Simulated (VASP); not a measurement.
# Mg: single point with PBEsol

The system is Mg.

```xyz
2
Lattice="3.2093 0.0000 0.0000 -1.6046 2.7793 0.0000 0.0000 0.0000 5.1582" Properties=species:S:1:pos:R:3 pbc="T T T"
Mg    0.0000    1.8529    1.2896
Mg    1.6046    0.9264    3.8687
```

This cell differs from its parent crystal: zz strain of -1 %.

```yaml
Program: VASP 6.6.1
Task: single point
Functional: PBEsol
Potentials_or_basis: VASP PAW PBE potentials, release 64 (Mg)
Cutoff: 600 eV
k_mesh: 12 × 12 × 7
Occupations: fermi-dirac, width 0.08 eV
Spin: no spin polarisation
```

```json
{
  "Pressure": "-0.8 GPa",
  "Band gap on the k mesh": "zero (bands 2 and 3 overlap by 2.12 eV)"
}
```

Stress tensor (GPa, compression positive):
```
-0.77  0.00  0.00
 0.00 -0.77  0.00
 0.00  0.00 -0.97
```

Levels at points of the mesh, in eV from the Fermi level:
```
           k point  band 1  band 2  band 3  band 4  band 5
(0.00, 0.00, 0.00)   -6.87   -1.58   -1.10   10.86   10.86
(0.50, 0.00, 0.00)   -2.12   -2.11    2.72    3.08    3.39
```

Wall time 20 s on 1 thread of Intel Xeon 8481C, on a shared host, peak memory 0.19 GiB.

Caveat: the cell differs from its parent crystal (zz strain of -1 %); the PAW data sets were made with another functional, which shifts forces and pressure a little.
